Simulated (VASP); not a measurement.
# TlNiF4 (P4/mmm) in VASP: single point with PBE+U

Aim: the single point of TlNiF4 with PBE+U.

All numbers are computed with VASP 6.6.1; they aren't measurements. Logs are shortened: lines on timing, memory, paths and dates and some standing lists are left out, and cuts for length are marked.

## (1) The cell of the first run

The structure is tetragonal, space group P4/mmm (No. 123). The conventional cell has a = 3.590 Å, b = 3.590 Å, c = 6.310 Å, α = 90.00°, β = 90.00°, γ = 90.00°. Tl (site symmetry 4/mmm) has 16 F at 2.91 to 3.63 Å and 4 Tl at 3.59 Å within 3.8 Å. Ni (site symmetry 4/mmm) has 6 F at 1.73 to 1.80 Å within 2.3 Å. Within 2.6 Å of F (site symmetry mmm) lie 2 Ni at 1.80 Å and 8 F at 2.49 to 2.54 Å. Within 2.3 Å of F (site symmetry 4mm) lie 1 Ni at 1.73 Å.

## (2) Single point, PBE+U

The input, INCAR:

```
SYSTEM = TlNiF4
  PREC = Accurate
  ENCUT = 700
  EDIFF = 1E-6
  ISMEAR = -1
  SIGMA = 0.1
  LREAL = .False.
  LASPH = .True.
  NELM = 200
  ALGO = Normal
  ISIF = 2
  LWAVE = .False.
  LCHARG = .False.
  LMAXMIX = 4
  LDAU = .True.
  LDAUTYPE = 2
  LDAUL = -1 2 -1
  LDAUU = 0 5 0
  LDAUJ = 0 0 0
  LDAUPRINT = 1
  GGA = PE
  NBANDS = 38
  GGA_COMPAT = .False.
```

The input, KPOINTS:

```
Automatic mesh
0
Gamma
  5 5 3
  0 0 0
```

The input, POSCAR:

```
TlNiF4
1.0
    3.5903086600      0.0000000000      0.0000000000
    0.0000000000      3.5903086600      0.0000000000
    0.0000000000      0.0000000000      6.3101947800
Tl Ni F
1 1 4
Direct
    0.5000000000      0.5000000000      0.5000000000
    0.0000000000      0.0000000000      0.0000000000
    0.5000000000      0.0000000000      0.0000000000
    0.0000000000      0.5000000000      0.0000000000
    0.0000000000      0.0000000000      0.2737000000
    0.0000000000      0.0000000000      0.7263000000
```

Potentials or basis: VASP PAW PBE potentials, release 64 (Tl_d, Ni_sv_GW, F).

Started as:

```bash
> cat potpaw_PBE.64/Tl_d/POTCAR potpaw_PBE.64/Ni_sv_GW/POTCAR potpaw_PBE.64/F/POTCAR > POTCAR
> mpirun -np 1 vasp_std > vasp.out
```

OUTCAR:

```text
SYSTEM = TlNiF4
   PREC = Accurate
   ENCUT = 700
   EDIFF = 1E-6
   ISMEAR = -1
   LREAL = .False.
   LASPH = .True.
   NELM = 200
   ISIF = 2
   GGA = PE

 ion  position               nearest neighbor table
   1  0.500  0.500  0.500-   5 2.91   6 2.91   5 2.91   6 2.91   5 2.91   6 2.91   5 2.91   6 2.91

   2  0.000  0.000  0.000-   5 1.73   6 1.73   3 1.80   4 1.80   4 1.80   3 1.80
   3  0.500  0.000  0.000-   2 1.80   2 1.80
   4  0.000  0.500  0.000-   2 1.80   2 1.80
   5  0.000  0.000  0.274-   2 1.73   1 2.91   1 2.91   1 2.91   1 2.91
   6  0.000  0.000  0.726-   2 1.73   1 2.91   1 2.91   1 2.91   1 2.91

  LATTYP: Found a simple tetragonal cell.
 ALAT       =     3.5903086600
 C/A-ratio  =     1.7575633121

  Lattice vectors:

 A1 = (   3.5903086600,   0.0000000000,   0.0000000000)
 A2 = (   0.0000000000,   3.5903086600,   0.0000000000)
 A3 = (   0.0000000000,   0.0000000000,   6.3101947800)

Analysis of symmetry for initial positions (statically):
=====================================================================
 Subroutine PRICEL returns:
 Original cell was already a primitive cell.

 Routine SETGRP: Setting up the symmetry group for a
 simple tetragonal supercell.

 Subroutine GETGRP returns: Found 16 space group operations
 (whereof 16 operations were pure point group operations)
 out of a pool of 16 trial point group operations.

The static configuration has the point symmetry D_4h.

Analysis of symmetry for dynamics (positions and initial velocities):
=====================================================================
 Subroutine PRICEL returns:
 Original cell was already a primitive cell.

 Routine SETGRP: Setting up the symmetry group for a
 simple tetragonal supercell.

 Subroutine GETGRP returns: Found 16 space group operations
 (whereof 16 operations were pure point group operations)
 out of a pool of 16 trial point group operations.

The dynamic configuration has the point symmetry D_4h.

 Subroutine INISYM returns: Found 16 space group operations
 (whereof 16 operations are pure point group operations),
 and found     1 'primitive' translations

----------------------------------------------------------------------------------------

                                     Primitive cell

  volume of cell :      81.3404

  direct lattice vectors                    reciprocal lattice vectors
     3.590308660  0.000000000  0.000000000     0.278527585  0.000000000  0.000000000
     0.000000000  3.590308660  0.000000000     0.000000000  0.278527585  0.000000000
     0.000000000  0.000000000  6.310194780     0.000000000  0.000000000  0.158473714

  length of vectors
     3.590308660  3.590308660  6.310194780     0.278527585  0.278527585  0.158473714

  position of ions in fractional coordinates (direct lattice)
     0.500000000  0.500000000  0.500000000
     0.000000000  0.000000000  0.000000000
     0.500000000  0.000000000  0.000000000
     0.000000000  0.500000000  0.000000000
     0.000000000  0.000000000  0.273700000
     0.000000000  0.000000000  0.726300000

  ion indices of the primitive-cell ions
   primitive index   ion index
                 1           1
                 2           2
                 3           3
                 4           4
                 5           5
                 6           6
[... 42 lines left out ...]
   number of dos      NEDOS =    301   number of ions     NIONS =      6
   total plane-waves  NPLWV =  55296
   dimension x,y,z NGX =    32 NGY =   32 NGZ =   54
   dimension x,y,z NGXF=    64 NGYF=   64 NGZF=  108
   ions per type =               1   1   4
   NGX,Y,Z   is equivalent  to a cutoff of  14.82, 14.82, 14.23 a.u.
   NGXF,Y,Z  is equivalent  to a cutoff of  29.63, 29.63, 28.45 a.u.
 SYSTEM =  TlNiF4
   PREC   = accura    normal or accurate (medium, high low for compatibility)
   ISTART =      0    job   : 0-new  1-cont  2-samecut
   ICHARG =      2    charge: 1-file 2-atom 10-const
   ISPIN  =      1    spin polarized calculation?
   LNONCOLLINEAR =      F non collinear calculations
   LSORBIT =      F    spin-orbit coupling
   LASPH  =      T    aspherical Exc in radial PAW
   ENCUT  =  700.0 eV  51.45 Ry    7.17 a.u.   7.75  7.75 13.61*2*pi/ulx,y,z
   NELM   =    200;   NELMIN=  2; NELMDL= -5     # of ELM steps
   EDIFF  = 0.1E-05   stopping-criterion for ELM
   LREAL  =      F    real-space projection
   EDIFFG = 0.1E-04   stopping-criterion for IOM
   NSW    =      0    number of steps for IOM
   IBRION =     -1    ionic relax: 0-MD 1-quasi-New 2-CG
   NFREE  =      0    steps in history (QN), initial steepest desc. (CG)
   ISIF   =      2    stress and relaxation
   ISYM   =      2    0-nonsym 1-usesym 2-fastsym
   POTIM  = 0.5000    time-step for ionic-motion
   TEBEG  =    0.0;   TEEND  =   0.0 temperature during run
   PSTRESS=    0.0 pullay stress
   NELECT =      59.0000    total number of electrons
   NUPDOWN=      -1.0000    fix difference up-down
   EMIN   =  10.00;   EMAX   =-10.00  energy-range for DOS
   EFERMI =   0.00;   METHOD = LEGACY
   ISMEAR =    -1;   SIGMA  =   0.10  broadening in eV -4-tet -1-fermi 0-gaus
   EFERMI_NEDOS =   21; number of points for ismear=-14 and -15
   IALGO  =     38    algorithm
   IMIX   =      4    mixing-type and parameters
     AMIX     =   0.40;   BMIX     =  1.00
     AMIX_MAG =   1.60;   BMIX_MAG =  1.00
  volume/ion in A,a.u.               =      13.56        91.49
  Fermi-wavevector in a.u.,A,eV,Ry     =   1.470923  2.779642 29.437778  2.163616
  Thomas-Fermi vector in A             =   2.586121
   LORBIT       =      0    0 simple, 1 ext, 2 COOP (PROOUT), +10 PAW based schemes
 LDA+U is selected, type is set to LDAUTYPE =  2
   angular momentum for each species LDAUL =    -1    2   -1
   U (eV)           for each species LDAUU =   0.0  5.0  0.0
   J (eV)           for each species LDAUJ =   0.0  0.0  0.0
   GGA     = PE    functional components
   LHFCALC =     F    Hartree Fock is set to
   AEXX    =    0.0000 exact exchange contribution
   IVDW    =     0    specifies the selected vdW correction
   LEPSILON=     F    determine dielectric tensor
   LRPA    =     F    only Hartree local field effects (RPA)
 non-spin polarized calculation
  energy-cutoff  :      700.00
  volume of cell :       81.34
 maximum number of plane-waves:      3433
 NGX is ok and might be reduce to    32
   NGX = 15   NGY = 15   NGZ = 27

atom =   2  type =  2  l = 2

 onsite density matrix

spin component  1

  0.9514 -0.0000  0.0000  0.0000  0.0000
 -0.0000  0.9549  0.0000  0.0000 -0.0000
  0.0000  0.0000  0.3673 -0.0000 -0.0000
  0.0000  0.0000 -0.0000  0.9549 -0.0000
  0.0000 -0.0000 -0.0000 -0.0000  0.6317

spin component  2

  0.9514 -0.0000  0.0000  0.0000  0.0000
 -0.0000  0.9549  0.0000  0.0000 -0.0000
  0.0000  0.0000  0.3673 -0.0000 -0.0000
  0.0000  0.0000 -0.0000  0.9549 -0.0000
  0.0000 -0.0000 -0.0000 -0.0000  0.6317

 occupancies and eigenvectors

  o =  0.3673  v =  0.0000 -0.0000  1.0000  0.0000 -0.0000  0.0000  0.0000  0.0000  0.0000  0.0000      0.0000  0.0000  0.0000  0.0000  0.0000  0.0000  0.0000  0.0000  0.0000  0.0000
  o =  0.3673  v =  0.0000  0.0000  0.0000  0.0000  0.0000  0.0000 -0.0000  1.0000  0.0000 -0.0000      0.0000  0.0000  0.0000  0.0000  0.0000  0.0000  0.0000  0.0000  0.0000  0.0000
  o =  0.6317  v =  0.0000  0.0000 -0.0000 -0.0000 -1.0000  0.0000  0.0000  0.0000  0.0000  0.0000      0.0000  0.0000  0.0000  0.0000  0.0000  0.0000  0.0000  0.0000  0.0000  0.0000
  o =  0.6317  v =  0.0000  0.0000  0.0000  0.0000  0.0000  0.0000  0.0000 -0.0000 -0.0000 -1.0000      0.0000  0.0000  0.0000  0.0000  0.0000  0.0000  0.0000  0.0000  0.0000  0.0000
  o =  0.9514  v =  1.0000  0.0000  0.0000  0.0000  0.0000  0.0000  0.0000  0.0000  0.0000  0.0000      0.0000  0.0000  0.0000  0.0000  0.0000  0.0000  0.0000  0.0000  0.0000  0.0000
  o =  0.9514  v =  0.0000  0.0000  0.0000  0.0000  0.0000  1.0000  0.0000  0.0000  0.0000  0.0000      0.0000  0.0000  0.0000  0.0000  0.0000  0.0000  0.0000  0.0000  0.0000  0.0000
  o =  0.9549  v =  0.0000  0.3709 -0.0000  0.9287  0.0000  0.0000  0.0000  0.0000  0.0000  0.0000      0.0000  0.0000  0.0000  0.0000  0.0000  0.0000  0.0000  0.0000  0.0000  0.0000
  o =  0.9549  v =  0.0000  0.0000  0.0000  0.0000  0.0000  0.0000  0.3709 -0.0000  0.9287  0.0000      0.0000  0.0000  0.0000  0.0000  0.0000  0.0000  0.0000  0.0000  0.0000  0.0000
  o =  0.9549  v =  0.0000  0.0000  0.0000  0.0000  0.0000  0.0000 -0.9287 -0.0000  0.3709 -0.0000      0.0000  0.0000  0.0000  0.0000  0.0000  0.0000  0.0000  0.0000  0.0000  0.0000
  o =  0.9549  v =  0.0000 -0.9287 -0.0000  0.3709 -0.0000  0.0000  0.0000  0.0000  0.0000  0.0000      0.0000  0.0000  0.0000  0.0000  0.0000  0.0000  0.0000  0.0000  0.0000  0.0000

 number of electron      58.9999992 magnetization

 Free energy of the ion-electron system (eV)
  ---------------------------------------------------
  ext. energy  EPLUGINS =         0.00000000
  ---------------------------------------------------
  free energy    TOTEN  =       -22.31654162 eV

  energy without entropy =      -22.29340590  energy(sigma->0) =      -22.30497376

 E-fermi :   2.8017     XC(G=0): -10.1041

 val. band max:        2.6502289816   @ k =   0.2000   0.2000   0.3333
 cond. band min:       3.1264954923   @ k =   0.4000   0.2000   0.0000
 fundamental gap:      0.4762665107
 Fermi energy:         2.8016504357

 k-point     1 :       0.0000    0.0000    0.0000
  band No.  band energies     occupation
      1    -101.4550      2.00000
      2     -62.4242      2.00000
      3     -61.5608      2.00000
      4     -61.5608      2.00000
      5     -21.3951      2.00000
      6     -20.3107      2.00000
[... 481 lines left out ...]
     37      14.8955      0.00000
     38      15.2718      0.00000

------------------------ aborting loop because EDIFF is reached ----------------------------------------

  FORCE on cell =-STRESS in cart. coord.  units (eV):
  Direction    XX          YY          ZZ          XY          YZ          ZX
  --------------------------------------------------------------------------------------
  -------------------------------------------------------------------------------------
  Total        8.2849959      8.2849959      7.7520502      0.0000000     -0.0000000      0.0000000
  in kB      163.1911268    163.1911268    152.6935942      0.0000000     -0.0000000      0.0000000
  external PRESSURE =     159.6919493 kB  Pullay stress =       0.0000000 kB

 VOLUME and BASIS-vectors are now :
 -----------------------------------------------------------------------------
  energy-cutoff  :      700.00
  volume of cell :       81.34
      direct lattice vectors                 reciprocal lattice vectors
     3.590308660  0.000000000  0.000000000     0.278527585  0.000000000  0.000000000
     0.000000000  3.590308660  0.000000000     0.000000000  0.278527585  0.000000000
     0.000000000  0.000000000  6.310194780     0.000000000  0.000000000  0.158473714

 POSITION                                       TOTAL-FORCE (eV/Angst)
 -----------------------------------------------------------------------------------
      1.79515      1.79515      3.15510         0.000000     -0.000000      0.000000
      0.00000      0.00000      0.00000         0.000000     -0.000000      0.000000
      1.79515      0.00000      0.00000         0.000000     -0.000000      0.000000
      0.00000      1.79515      0.00000         0.000000     -0.000000      0.000000
      0.00000      0.00000      1.72710         0.000000     -0.000000      2.252720
      0.00000      0.00000      4.58309        -0.000000      0.000000     -2.252720
 -----------------------------------------------------------------------------------
    total drift:                                0.000000      0.000000     -0.000000

  FREE ENERGIE OF THE ION-ELECTRON SYSTEM (eV)
  ---------------------------------------------------
  free  energy   TOTEN  =       -22.3165416226 eV

  energy  without entropy=      -22.2934058952  energy(sigma->0) =      -22.30497376
```

Wall time 31 s (1 thread of Intel Xeon 6975P-C (Granite Rapids), shared host); peak memory 0.26 GiB.

What came out:

```
Free energy            : -22.3165 eV
Pressure               : 16.0 GPa
Largest force          : 2.253 eV/Å
Band gap on the k mesh : zero (an odd number of electrons rules out a gap without spin polarisation)
```

Forces in eV/Å, atoms in the order of the input:
```
Tl   0.000  0.000  0.000
Ni   0.000  0.000  0.000
F    0.000  0.000  0.000
F    0.000  0.000  0.000
F    0.000  0.000  2.253
F    0.000  0.000 -2.253
```

Eigenvalues of the final occupation matrices:
| site | spin | trace | eigenvalues |
| --- | --- | --- | --- |
| site 2 d | 1 | 3.86 | 0.37 0.63 0.95 0.95 0.95 |
| site 2 d | 2 | 3.86 | 0.37 0.63 0.95 0.95 0.95 |

Caveat: the cell stands under pressure; spin-orbit coupling is left out, which moves the levels of the heavy elements; an odd number of electrons without spin polarisation forces a metal; a magnetic or distorted state may lie lower; the run has no spin polarisation; U without spin polarisation on a metal has little footing.

The gap in the log of VASP goes by the Fermi energy; the results here count the filled bands.